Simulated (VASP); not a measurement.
Write the native input for VASP 6.6.1 that does the following.

| Item | Value |
| --- | --- |
| Task | single point |
| Functional | PBE |
| Potentials or basis | VASP PAW PBE potentials, release 64 (Fe) |
| Cutoff | 520 eV |
| k mesh | 22 × 22 × 22 |
| Occupations | gaussian, width 0.05 eV |
| Spin | no spin polarisation |
| Dipole correction | no |
| Further INCAR settings | ALGO = Normal; EDIFF = 1e-06; NBANDS = 10 |

The structure of Fe lies in POSCAR:

```
Fe
1.0
   -1.3697016121      1.3697016121      1.3697016121
    1.3697016121     -1.3697016121      1.3697016121
    1.3697016121      1.3697016121     -1.3697016121
Fe
1
Direct
    0.0000000000      0.0000000000      0.0000000000
```

This cell differs from its parent crystal: volume scaled by 0.980.

These files were run (other wordings do the same):

INCAR

```
SYSTEM = Fe
PREC = Accurate
ENCUT = 520
EDIFF = 1E-6
ISMEAR = 0
SIGMA = 0.05
LREAL = .FALSE.
LASPH = .TRUE.
NELM = 60
ALGO = Normal
ISIF = 2
LWAVE = .FALSE.
LCHARG = .TRUE.
GGA = PE
LELF = .TRUE.
LVHAR = .TRUE.
NBANDS = 10
```

KPOINTS

```
regular mesh
0
G
  22 22 22
  0 0 0
```

Potentials or basis: VASP PAW PBE potentials, release 64 (Fe).

Command:

```sh
$ cat potpaw_PBE.64/Fe/POTCAR > POTCAR
$ mpirun -np 1 vasp_std > vasp.out
```

It gave:

```yaml
Pressure: 4.3 GPa
Band_gap_on_the_k_mesh: zero (band 4 reaches 8.03 eV, above the bottom of band 5 at 5.86 eV)
```

Caveat: the run has no spin polarisation.

It took 22 s on 1 thread of AMD EPYC 7R13 Processor (Zen 3) (shared host), peak memory 0.12 GiB.
